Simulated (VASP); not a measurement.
# H3W12C13 in VASP: a series of runs

The runs below take H3W12C13 through single point, with PBE.

All numbers are computed with VASP 6.6.1; they aren't measurements. Logs are shortened: lines on timing, memory, paths and dates and some standing lists are left out, and cuts for length are marked.

## 1. The cell of the first run

The cell holds a slab with vacuum, 28 atoms: a = 5.811 Å, b = 5.811 Å, c = 19.100 Å, α = 90.00°, β = 90.00°, γ = 120.00°.

## 2. Single point, PBE

The input, INCAR:

```
SYSTEM = H3W12C13
  PREC = Accurate
  ENCUT = 520
  EDIFF = 1E-6
  ISMEAR = 0
  SIGMA = 0.05
  LREAL = Auto
  LASPH = .True.
  NELM = 60
  ALGO = Normal
  ISIF = 2
  LWAVE = .False.
  LCHARG = .True.
  GGA = PE
  LELF = .True.
  LVHAR = .True.
  NBANDS = 132
```

The input, KPOINTS:

```
Automatic mesh
0
Gamma
  3 3 1
  0 0 0
```

The input, POSCAR:

```
H3W12C13
1.0
    5.8108000000      0.0000000000      0.0000000000
   -2.9054000000      5.0323000000      0.0000000000
    0.0000000000      0.0000000000     19.1003750000
W C H
12 13 3
Direct
    0.0000000000      0.0000000000      0.0523549930
    0.0009972217      0.0008417622      0.2013692925
   -0.0045018572     -0.0009335691      0.3518152916
    0.0000000000      0.5000000000      0.0523549930
    0.0007843721      0.5012982135      0.2018882352
   -0.0040714221      0.5001124734      0.3543221534
    0.5000000000      0.0000000000      0.0523549930
    0.5011106216      0.0002789977      0.2014202863
    0.5029088652     -0.0014724877      0.3519411006
    0.5000000000      0.5000000000      0.0523549930
    0.4999775973      0.4999173340      0.2011462079
    0.4915000012      0.4902034855      0.3494124068
    0.3333333665      0.1666667329      0.1267030098
    0.3354707084      0.1662432685      0.2732814408
    0.3316442748      0.1545678914      0.4158413644
    0.3333333665      0.6666667329      0.1267030098
    0.3316617198      0.6650261312      0.2748484258
    0.4039181032      0.6982320211      0.4338301211
    0.8333333665      0.1666667329      0.1267030098
    0.8343083266      0.1729950520      0.2748449703
    0.8352413870      0.1628790016      0.4113326047
    0.8333333665      0.6666667329      0.1267030098
    0.8312365131      0.6634415675      0.2742434115
    0.8150214330      0.6733116070      0.4194132314
    0.5856262542      0.6150444131      0.4606730496
    0.3026629664      0.1279087097      0.4722035562
    0.5340833408      0.4950159967      0.5081757819
    0.2244992265      0.6302815810      0.4670146529
```

Potentials or basis: VASP PAW PBE potentials, release 64 (W_sv, C, H).

Started as:

```sh
$ cat potpaw_PBE.64/W_sv/POTCAR potpaw_PBE.64/C/POTCAR potpaw_PBE.64/H/POTCAR > POTCAR
$ mpirun -np 1 vasp_std > vasp.out
```

OUTCAR:

```text
SYSTEM = H3W12C13
   PREC = Accurate
   ENCUT = 520
   EDIFF = 1E-6
   ISMEAR = 0
   LREAL = Auto
   LASPH = .True.
   NELM = 60
   ISIF = 2
   GGA = PE

 ion  position               nearest neighbor table
   1  0.000  0.000  0.052-  22 2.20  19 2.20  13 2.20   2 2.85  10 2.91   4 2.91   4 2.91  10 2.91
                             7 2.91   7 2.91
   2  0.001  0.001  0.201-  14 2.17  23 2.20  13 2.20  19 2.20  22 2.20  20 2.21   1 2.85   3 2.87
                            11 2.90   5 2.90   8 2.90   8 2.91   5 2.91  11 2.91
   3  0.995  0.999  0.352-  21 1.99  15 2.09  24 2.09  20 2.24  23 2.25  14 2.28   9 2.86  12 2.87
                             2 2.87   6 2.90   6 2.91  12 2.94   9 2.95
   4  0.000  0.500  0.052-  19 2.20  22 2.20  16 2.20   5 2.86   7 2.91   1 2.91   1 2.91   7 2.91
                            10 2.91  10 2.91
   5  0.001  0.501  0.202-  20 2.16  23 2.17  17 2.17  16 2.21  22 2.21  19 2.21   4 2.86   2 2.90
                             8 2.90  11 2.90  11 2.91   8 2.91   2 2.91   6 2.91
   6  0.996  0.500  0.354-  21 2.02  24 2.17  20 2.24  23 2.25  17 2.27  18 2.55   9 2.89   3 2.90
                            12 2.90  12 2.91   3 2.91   5 2.91   9 2.92
   7  0.500  0.000  0.052-  16 2.20  13 2.20  19 2.20   8 2.85  10 2.91   4 2.91  10 2.91   4 2.91
                             1 2.91   1 2.91
   8  0.501  0.000  0.201-  14 2.16  20 2.19  17 2.19  19 2.20  16 2.20  13 2.21   7 2.85   9 2.88
                             2 2.90   5 2.90  11 2.90  11 2.91   5 2.91   2 2.91
   9  0.503  0.999  0.352-  21 2.02  15 2.05  18 2.20  20 2.23  17 2.23  14 2.26   3 2.86   8 2.88
                             6 2.89  12 2.89  12 2.92   6 2.92   3 2.95
  10  0.500  0.500  0.052-  13 2.20  16 2.20  22 2.20  11 2.84   1 2.91   7 2.91   7 2.91   1 2.91
                             4 2.91   4 2.91
  11  0.500  0.500  0.201-  14 2.17  23 2.17  17 2.19  13 2.20  22 2.20  16 2.20  12 2.83  10 2.84
                             2 2.90   8 2.90   5 2.90   5 2.91   8 2.91   2 2.91
  12  0.492  0.490  0.349-  24 2.11  15 2.11  14 2.18  17 2.21  18 2.22  25 2.22  23 2.23  11 2.83
                             3 2.87   9 2.89   6 2.90   6 2.91   9 2.92   3 2.94
  13  0.333  0.167  0.127-  10 2.20   7 2.20   1 2.20   2 2.20  11 2.20   8 2.21
  14  0.335  0.166  0.273-   8 2.16  11 2.17   2 2.17  12 2.18   9 2.26   3 2.28
  15  0.332  0.155  0.416-  26 1.09   9 2.05   3 2.09  12 2.11
  16  0.333  0.667  0.127-   7 2.20  10 2.20   4 2.20  11 2.20   8 2.20   5 2.21
  17  0.332  0.665  0.275-   5 2.17  11 2.19   8 2.19  12 2.21   9 2.23   6 2.27
  18  0.404  0.698  0.434-  28 1.11  25 1.46   9 2.20  12 2.22   6 2.55
  19  0.833  0.167  0.127-   4 2.20   1 2.20   7 2.20   8 2.20   2 2.20   5 2.21
  20  0.834  0.173  0.275-   5 2.16   8 2.19   2 2.21   9 2.23   3 2.24   6 2.24
  21  0.835  0.163  0.411-   3 1.99   6 2.02   9 2.02
  22  0.833  0.667  0.127-   1 2.20   4 2.20  10 2.20  11 2.20   2 2.20   5 2.21
  23  0.831  0.663  0.274-   5 2.17  11 2.17   2 2.20  12 2.23   3 2.25   6 2.25
  24  0.815  0.673  0.419-  25 1.44   3 2.09  12 2.11   6 2.17
  25  0.586  0.615  0.461-  27 1.09  24 1.44  18 1.46  12 2.22
  26  0.303  0.128  0.472-  15 1.09
  27  0.534  0.495  0.508-  25 1.09
  28  0.224  0.630  0.467-  18 1.11

  LATTYP: Found a hexagonal cell.
 ALAT       =     5.8108000000
 C/A-ratio  =     3.2870473945

  Lattice vectors:

 A1 = (   5.8108000000,   0.0000000000,   0.0000000000)
 A2 = (  -2.9054000000,   5.0323000000,   0.0000000000)
 A3 = (   0.0000000000,   0.0000000000,  19.1003750000)

Analysis of symmetry for initial positions (statically):
=====================================================================
 Subroutine PRICEL returns:
 Original cell was already a primitive cell.

 Routine SETGRP: Setting up the symmetry group for a
 hexagonal supercell.

 Subroutine GETGRP returns: Found  1 space group operations
 (whereof  1 operations were pure point group operations)
 out of a pool of 24 trial point group operations.

The static configuration has the point symmetry C_1 .

Analysis of symmetry for dynamics (positions and initial velocities):
=====================================================================
 Subroutine PRICEL returns:
 Original cell was already a primitive cell.

 Routine SETGRP: Setting up the symmetry group for a
 hexagonal supercell.

 Subroutine GETGRP returns: Found  1 space group operations
 (whereof  1 operations were pure point group operations)
 out of a pool of 24 trial point group operations.

The dynamic configuration has the point symmetry C_1 .

 Subroutine INISYM returns: Found  1 space group operations
 (whereof  1 operations are pure point group operations),
 and found     1 'primitive' translations

----------------------------------------------------------------------------------------

                                     Primitive cell

[... 83 lines left out ...]
     0.000000000  0.066238764  0.000000000     0.000000000  0.333333333  0.000000000
     0.000000000  0.000000000  0.052354993     0.000000000  0.000000000  1.000000000

  Length of vectors
     0.066238760  0.066238764  0.052354993

  Shift w.r.t. Gamma in fractional coordinates (k-lattice)
     0.000000000  0.000000000  0.000000000

 Subroutine IBZKPT returns following result:
 ===========================================

 Found      5 irreducible k-points:

 Following reciprocal coordinates:
            Coordinates               Weight
  0.000000  0.000000  0.000000      1.000000
  0.333333  0.000000  0.000000      2.000000
  0.000000  0.333333  0.000000      2.000000
 -0.333333  0.333333  0.000000      2.000000
  0.333333  0.333333  0.000000      2.000000
   k-points           NKPTS =      5   k-points in BZ     NKDIM =      5   number of bands    NBANDS=    132
   number of dos      NEDOS =    301   number of ions     NIONS =     28
   total plane-waves  NPLWV = 331776
   dimension x,y,z NGX =    48 NGY =   48 NGZ =  144
   dimension x,y,z NGXF=    96 NGYF=   96 NGZF=  288
   ions per type =              12  13   3
   NGX,Y,Z   is equivalent  to a cutoff of  13.73, 13.73, 12.53 a.u.
   NGXF,Y,Z  is equivalent  to a cutoff of  27.47, 27.47, 25.07 a.u.
 SYSTEM =  H3W12C13
   PREC   = accura    normal or accurate (medium, high low for compatibility)
   ISTART =      0    job   : 0-new  1-cont  2-samecut
   ICHARG =      2    charge: 1-file 2-atom 10-const
   ISPIN  =      1    spin polarized calculation?
   LNONCOLLINEAR =      F non collinear calculations
   LSORBIT =      F    spin-orbit coupling
   LASPH  =      T    aspherical Exc in radial PAW
   ENCUT  =  520.0 eV  38.22 Ry    6.18 a.u.  10.80 10.80 35.51*2*pi/ulx,y,z
   NELM   =     60;   NELMIN=  2; NELMDL= -5     # of ELM steps
   EDIFF  = 0.1E-05   stopping-criterion for ELM
   LREAL  =      T    real-space projection
   EDIFFG = 0.1E-04   stopping-criterion for IOM
   NSW    =      0    number of steps for IOM
   IBRION =     -1    ionic relax: 0-MD 1-quasi-New 2-CG
   NFREE  =      0    steps in history (QN), initial steepest desc. (CG)
   ISIF   =      2    stress and relaxation
   ISYM   =      2    0-nonsym 1-usesym 2-fastsym
   POTIM  = 0.5000    time-step for ionic-motion
   TEBEG  =    0.0;   TEEND  =   0.0 temperature during run
   PSTRESS=    0.0 pullay stress
   NELECT =     223.0000    total number of electrons
   NUPDOWN=      -1.0000    fix difference up-down
   EMIN   =  10.00;   EMAX   =-10.00  energy-range for DOS
   EFERMI =   0.00;   METHOD = LEGACY
   ISMEAR =     0;   SIGMA  =   0.05  broadening in eV -4-tet -1-fermi 0-gaus
   EFERMI_NEDOS =   21; number of points for ismear=-14 and -15
   IALGO  =     38    algorithm
   IMIX   =      4    mixing-type and parameters
     AMIX     =   0.40;   BMIX     =  1.00
     AMIX_MAG =   1.60;   BMIX_MAG =  1.00
  volume/ion in A,a.u.               =      19.95       134.61
  Fermi-wavevector in a.u.,A,eV,Ry     =   1.205485  2.278036 19.771893  1.453193
  Thomas-Fermi vector in A             =   2.341180
   LORBIT       =      0    0 simple, 1 ext, 2 COOP (PROOUT), +10 PAW based schemes
   GGA     = PE    functional components
   LHFCALC =     F    Hartree Fock is set to
   AEXX    =    0.0000 exact exchange contribution
   IVDW    =     0    specifies the selected vdW correction
   LEPSILON=     F    determine dielectric tensor
   LRPA    =     F    only Hartree local field effects (RPA)
 non-spin polarized calculation
 Gauss-broadening in eV      SIGMA  =   0.05
  energy-cutoff  :      520.00
  volume of cell :      558.53
 maximum number of plane-waves:     15057
 NGX is ok and might be reduce to    48
   NGX = 21   NGY = 21   NGZ = 71

 number of electron     222.9999984 magnetization

 Free energy of the ion-electron system (eV)
  ---------------------------------------------------
  ext. energy  EPLUGINS =         0.00000000
  ---------------------------------------------------
  free energy    TOTEN  =      -275.67492806 eV

  energy without entropy =     -275.66981704  energy(sigma->0) =     -275.67237255

 E-fermi :   2.4920     XC(G=0):  -7.5302

 val. band max:        2.4754478189   @ k =   0.0000   0.0000   0.0000
 cond. band min:       2.6686485700   @ k =   0.0000   0.0000   0.0000
 fundamental gap:      0.1932007511
 Fermi energy:         2.4920064245

 k-point     1 :       0.0000    0.0000    0.0000
  band No.  band energies     occupation
      1     -71.4838      2.00000
      2     -71.4704      2.00000
      3     -71.4367      2.00000
      4     -71.4129      2.00000
      5     -71.4060      2.00000
      6     -71.3912      2.00000
[... 619 lines left out ...]
    122       4.5600      0.00000
    123       4.7248      0.00000
 [bands above 123 left out]

------------------------ aborting loop because EDIFF is reached ----------------------------------------

  FORCE on cell =-STRESS in cart. coord.  units (eV):
  Direction    XX          YY          ZZ          XY          YZ          ZX
  --------------------------------------------------------------------------------------
  -------------------------------------------------------------------------------------
  Total       -0.4552150      5.0965024     -3.6294313      1.6499974      0.0269799      0.0323055
  in kB       -1.3058184     14.6197004    -10.4112965      4.7331417      0.0773938      0.0926707
  external PRESSURE =       0.9675285 kB  Pullay stress =       0.0000000 kB

 VOLUME and BASIS-vectors are now :
 -----------------------------------------------------------------------------
  energy-cutoff  :      520.00
  volume of cell :      558.53
      direct lattice vectors                 reciprocal lattice vectors
     5.810800000  0.000000000  0.000000000     0.172093343  0.099358146  0.000000000
    -2.905400000  5.032300000  0.000000000     0.000000000  0.198716293  0.000000000
     0.000000000  0.000000000 19.100375000     0.000000000  0.000000000  0.052354993

 POSITION                                       TOTAL-FORCE (eV/Angst)
 -----------------------------------------------------------------------------------
      0.00000      0.00000      1.00000        -0.022952     -0.017030      0.856423
      0.00335      0.00424      3.84623        -0.000815     -0.002293     -0.004779
      2.88195      5.02760      6.71980         0.016748     -0.014764     -0.023280
     -1.45270      2.51615      1.00000         0.000064      0.008853      0.931593
     -1.45191      2.52268      3.85614        -0.000936     -0.001404     -0.006024
      4.33412      2.51672      6.76769         0.007345      0.028760      0.002240
[... 20 lines left out ...]
      1.66523      2.49107      9.70635        -0.002023     -0.001421      0.008289
     -0.52670      3.17177      8.92016        -0.015459     -0.002273      0.009003
 -----------------------------------------------------------------------------------
    total drift:                                0.006432     -0.002045      0.053479

  FREE ENERGIE OF THE ION-ELECTRON SYSTEM (eV)
  ---------------------------------------------------
  free  energy   TOTEN  =      -275.6749280614 eV

  energy  without entropy=     -275.6698170376  energy(sigma->0) =     -275.67237255
```

Wall time 14 min (1 thread of Intel Xeon 6975P-C (Granite Rapids), shared host); peak memory 0.79 GiB.

What came out:

```
Free energy            : -275.6749 eV
Largest force          : 0.932 eV/Å
Band gap on the k mesh : zero (an odd number of electrons rules out a gap without spin polarisation)
```

Forces in eV/Å, atoms in the order of the input:
```
W   -0.023 -0.017  0.856
W   -0.001 -0.002 -0.005
W    0.017 -0.015 -0.023
W    0.000  0.009  0.932
W   -0.001 -0.001 -0.006
W    0.007  0.029  0.002
W    0.013 -0.008  0.830
W    0.000 -0.002 -0.003
W   -0.019 -0.018 -0.005
W   -0.021  0.001  0.761
W    0.000  0.003 -0.002
W   -0.015 -0.011 -0.033
C    0.004 -0.070 -0.874
C    0.004 -0.001  0.015
C    0.004  0.003  0.043
C   -0.075  0.004 -0.925
C   -0.003 -0.001 -0.003
C   -0.038  0.022  0.016
C    0.026  0.025 -0.893
C    0.000  0.003  0.004
C    0.001 -0.006  0.093
C    0.071  0.056 -0.903
C    0.002  0.000  0.004
C    0.047  0.015  0.034
C    0.017 -0.013  0.055
H   -0.002 -0.002  0.014
H   -0.002 -0.001  0.008
H   -0.015 -0.002  0.009
```

Caveat: the k points lie up to 0.42 Å⁻¹ apart, too coarse for converged energies and pressures of a metal; there is no dipole correction, which matters where the two faces differ; spin-orbit coupling is left out, which moves the levels of the heavy elements; an odd number of electrons without spin polarisation forces a metal; a magnetic or distorted state may lie lower.

## 3. Single point, PBE

The input, INCAR:

```
ALGO = Normal
EDIFF = 1E-6
ENCUT = 520
GGA = PE
ISIF = 2
ISMEAR = 0
LASPH = True
LCHARG = False
LREAL = Auto
LWAVE = False
NBANDS = 132
NELM = 80
PREC = Accurate
SIGMA = 0.05
```

The input, KPOINTS:

```
k-points
0
Gamma
  3 3 1
```

The input, POSCAR:

```
H3W12C13
1.0
    5.8108000000      0.0000000000      0.0000000000
   -2.9054000000      5.0323000000      0.0000000000
    0.0000000000      0.0000000000     19.1003750000
W C H
12 13 3
Direct
    0.0000000000      0.0000000000      0.0523549930
    0.0020433074     -0.0003127794      0.2018908006
    0.0067389393     -0.0042694195      0.3553688344
    0.0000000000      0.5000000000      0.0523549930
    0.0019885374      0.5006229756      0.2017981322
    0.0025114499      0.4961156926      0.3542274432
    0.5000000000      0.0000000000      0.0523549930
    0.5027028884      0.0001706973      0.2012677238
    0.5121109541     -0.0001854023      0.3513329974
    0.5000000000      0.5000000000      0.0523549930
    0.5015450526      0.4997456431      0.2006058520
    0.4971563801      0.4898324822      0.3468635563
    0.3333333665      0.1666667329      0.1267030098
    0.3394055705      0.1658160285      0.2729244845
    0.3461628842      0.1658581563      0.4173593974
    0.3333333665      0.6666667329      0.1267030098
    0.3340866005      0.6654358842      0.2740454572
    0.3860474406      0.6764250939      0.4277540101
    0.8333333665      0.1666667329      0.1267030098
    0.8403324337      0.1708290444      0.2751218759
    0.8412746741      0.1608012241      0.4126387047
    0.8333333665      0.6666667329      0.1267030098
    0.8358301154      0.6643022077      0.2743949268
    0.8086094918      0.6572255231      0.4205985485
    0.5646562079      0.5760932377      0.4576627422
    0.4773643115      0.1246346601      0.4532876449
    0.5031902277      0.4820777776      0.5087644091
    0.2382571456      0.6485539415      0.4677474657
```

Potentials or basis: VASP PAW PBE potentials, release 64 (W_sv, C, H).

Started as:

```sh
$ cat potpaw_PBE.64/W_sv/POTCAR potpaw_PBE.64/C/POTCAR potpaw_PBE.64/H/POTCAR > POTCAR
$ mpirun -np 1 vasp_std > vasp.out
```

It took 14 min on 1 thread of Intel Xeon 6975P-C (Granite Rapids), shared host; peak memory 0.8 GiB.

Results (log left out):

```yaml
Free_energy: -274.6394 eV
Largest_force: 1.216 eV/Å
Band_gap_on_the_k_mesh: zero (an odd number of electrons rules out a gap without spin polarisation)
```

Forces in eV/Å, atoms in the order of the input:
```
W    0.011 -0.011  0.930
W    0.015 -0.003 -0.023
W    0.083 -0.031 -0.090
W    0.015  0.009  0.908
W    0.019  0.005 -0.006
W    0.076  0.032  0.049
W    0.060 -0.002  0.822
W    0.020 -0.006 -0.024
W    0.096 -0.039 -0.044
W   -0.014  0.013  0.703
W    0.014 -0.006 -0.017
W    0.079 -0.115 -0.045
C    0.033 -0.144 -0.894
C    0.064 -0.007 -0.022
C   -0.029 -0.263 -0.077
C   -0.034 -0.010 -0.990
C    0.036 -0.021  0.039
C    0.421  0.087  0.344
C    0.126 -0.012 -0.904
C    0.015  0.043 -0.003
C    0.146 -0.099 -0.013
C    0.170  0.050 -0.929
C    0.041 -0.032  0.001
C    0.047  0.168 -0.006
C   -0.305  0.733  0.062
H   -1.183 -0.021  0.280
H    0.189 -0.177  0.010
H   -0.213 -0.143 -0.061
```

Levels at points of the mesh, in eV from the Fermi level:
```csv
k point,band 109,band 110,band 111,band 112,band 113,band 114,band 115,band 116
"(0.00, 0.00, 0.00)",0.14,0.47,0.63,0.65,0.65,0.88,0.99,1.50
```

Caveat: the k points lie up to 0.42 Å⁻¹ apart, too coarse for converged energies and pressures of a metal; there is no dipole correction, which matters where the two faces differ; spin-orbit coupling is left out, which moves the levels of the heavy elements; an odd number of electrons without spin polarisation forces a metal; a magnetic or distorted state may lie lower.

The gap in the log of VASP goes by the Fermi energy; the results here count the filled bands.